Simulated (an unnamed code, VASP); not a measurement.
# One calculation of TePt, two programs

```xyz
4
Lattice="4.2277 0.0000 0.0000 -2.1139 3.6613 0.0000 0.0000 0.0000 5.5290" Properties=species:S:1:pos:R:3 pbc="T T T"
Te    0.0000    2.4409    1.3822
Te    2.1139    1.2204    4.1467
Pt    0.0000    0.0000    0.0000
Pt    0.0000    0.0000    2.7645
```

Alike in both runs: task relaxation of cell and atoms; functional PBEsol; k mesh 12 × 12 × 8; occupations gaussian, width 0.1 eV; no spin polarisation.

|  | VASP | unnamed code |
| --- | --- | --- |
| version | VASP 6.6.1 | unnamed code |
| potentials or method | VASP PAW PBE potentials, release 64 (Te, Pt) | scalar-relativistic, plane waves, PAW |
| plane-wave cutoff (eV) | 600 | 420 |
| valence electrons in the cell | 32 | 68 |

VASP gave:

```
gap on the k mesh at the Fermi level, each at its own relaxed structure (eV)  : none
relaxed volume (Å³/atom)                                                      : 21.38
relaxed length of the cell vector where the two differ most in proportion (Å) : 4.222
```

Task: What did the unnamed code give for the same quantities?

Result: gap on the k mesh at the Fermi level, each at its own relaxed structure (eV): none; relaxed volume (Å³/atom): 21.40; relaxed length of the cell vector where the two differ most in proportion (Å): 4.223.

VASP's potentials were made for PBE, not for PBEsol. A gap of «none» marks a metal or a gap that the smearing closes. VASP's potentials hold 32 valence electrons a cell and the unnamed code's 68, so a difference there can come from the potentials and not from the codes.

Spin-orbit coupling is off throughout.

Run times:

- unnamed code: 69 s of wall time on 1 thread of an Arm Neoverse V2, started by `dft run input.yaml --threads 1 --pin off --max-ram 2560MiB --backend cpu --events-out ev --progress --plain --runs-dir out`.

Each time is that of a single run on a shared host, so it is rough. The unnamed code's time covers its whole relaxation, of 5 steps. The unnamed code was a development build. These times show the scale of the cost.
